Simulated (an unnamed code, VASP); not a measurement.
**One calculation of SnO, two programs**

POSCAR

```
SnO
1.0
    3.3022425358      0.0000000000      0.0000000000
   -1.6511212679      2.8598259255      0.0000000000
    0.0000000000      0.0000000000     25.8029622039
Sn O
1 1
Direct
    0.3333333333      0.6666666667      0.2984939568
    0.6666666667      0.3333333333      0.3370919837
```

INCAR.step1

```
PREC = Accurate
ENCUT = 580
ISMEAR = 0
SIGMA = 0.01
LREAL = F
LASPH = T
NELM = 120
LDIPOL = T
IDIPOL = 3
DIPOL = 0.5 0.5 0.318
NBANDS = 17
GGA = PE
ALGO = Normal
EDIFF = 1E-5
LWAVE = T
LCHARG = F
GGA_COMPAT = F
NELMDL = -8
```

File INCAR.step2:

```
PREC = Accurate
ENCUT = 580
EDIFF = 1E-6
ISMEAR = 0
SIGMA = 0.01
LREAL = F
LASPH = T
NELM = 120
ALGO = Normal
ISIF = 2
LWAVE = F
LCHARG = F
LDIPOL = T
IDIPOL = 3
DIPOL = 0.5 0.5 0.318
METAGGA = R2SCAN
LMIXTAU = T
NBANDS = 17
ISTART = 1
GGA_COMPAT = F
```

File KPOINTS:

```
regular mesh
0
Gamma
  12 12 1
```

Input for the unnamed code:

```yaml
crystal:
  lattice:
    - [3.3022425358, 0.0, 0.0]
    - [-1.6511212679, 2.8598259255, 0.0]
    - [0.0, 0.0, 25.8029622039]
  atoms:
    - { symbol: Sn, position: [0.3333333333, 0.6666666667, 0.2984939568] }
    - { symbol: O, position: [0.6666666667, 0.3333333333, 0.3370919837] }
  periodic: [true, true, false]
kpoints:
  mp_grid: { grid: [12, 12, 1] }
  band_path:
    path:
      - [0.0, 0.0, 0.0]
      - [0.5, 0.0, 0.0]
      - [0.3333333333, 0.3333333333, 0.0]
      - [0.0, 0.5, 0.0]
    npoints: 1
hamiltonian:
  xc: r2scan
scf:
  occupations: { method: fixed }
  n_extra_bands: 4
output:
  forces: true
  stress: true
  eigenvalues: true
```

Alike in both runs: task single point; functional r2SCAN; k mesh 12 × 12 × 1; no spin polarisation.

```csv
,VASP,unnamed code
version,VASP 6.6.1,unnamed code
potentials or method,"VASP PAW PBE potentials, release 64 (Sn_d, O)","plane waves, PAW"
plane-wave cutoff (eV),580,500
occupations,"gaussian, width 0.01 eV",fixed
valence electrons in the cell,20,20
```

The unnamed code gave:

```
gap on the k mesh at the Fermi level (eV) : 1.88
rms of the force components (eV/Å)        : 0.002
```

**Question.** What did VASP give for the same quantities?

**Answer.** gap on the k mesh at the Fermi level (eV): 1.85; rms of the force components (eV/Å): 0.062.

VASP's potentials were made for PBE, not for r2SCAN. Atom by atom the forces differ by 0.063 eV/Å (rms over components).

How long it took:

|  | unnamed code | VASP |
| --- | --- | --- |
| wall time | 10 s | not given |
| run on | 2 threads | 1 core |
| processor | Arm Neoverse V2 | Intel Xeon Platinum 8375C (Ice Lake) |
| launch command | `dft run input.yaml --threads 2 --pin off --max-ram 2764MiB --backend cpu --events-out ev --progress --plain --runs-dir out` | `mpirun -np 1 vasp_std > vasp.out` |

Each run was timed once on a shared host, so it is rough. A time includes anything else that the run computed. The unnamed code was a development build. These times show the scale of the cost.
